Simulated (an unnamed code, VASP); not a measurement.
## ZnAu in VASP and in the unnamed code

```xyz
2
Lattice="3.1688 0.0000 0.0000 0.0000 3.1688 0.0000 0.0000 0.0000 3.1688" Properties=species:S:1:pos:R:3 pbc="T T T"
Zn    1.5844    1.5844    1.5844
Au    0.0000    0.0000    0.0000
```

Alike in both runs: task single point; functional PBE; k mesh 6 × 6 × 6; occupations gaussian, width 0.05 eV; no spin polarisation.

|  | VASP | unnamed code |
| --- | --- | --- |
| version | VASP 6.6.1 | unnamed code |
| potentials or method | VASP PAW PBE potentials, release 64 (Zn, Au) | scalar-relativistic, plane waves, PAW |
| plane-wave cutoff (eV) | 520 | 420 |
| valence electrons in the cell | 23 | 31 |

|  | VASP | unnamed code | unnamed code less VASP |
| --- | --- | --- | --- |
| gap on the k mesh at the Fermi level (eV) | none | none | - |
| pressure (GPa) | 2.5 | 2.4 | -0.12 |

A gap of «none» marks a metal or a gap that the smearing closes. VASP's potentials hold 23 valence electrons a cell and the unnamed code's 31, so a difference there can come from the potentials and not from the codes.

Neither program's run includes spin-orbit coupling.

Run times:

|  | VASP | unnamed code |
| --- | --- | --- |
| wall time | not given | 0.38 s |
| run on | 1 core | 4 threads |
| processor | Intel Xeon Platinum 8124M (Skylake/Cascade Lake) | Intel Xeon 6975P-C (Granite Rapids) |
| launch command | `mpirun -np 1 vasp_std > vasp.out` | `dft run input.yaml --threads 4 --pin off --max-ram 7168MiB --backend cpu --events-out ev --progress --plain --runs-dir out` |

Each run was timed once on a host shared with other jobs, which can slow it. A time includes anything else that the run computed. The unnamed code was a development build.
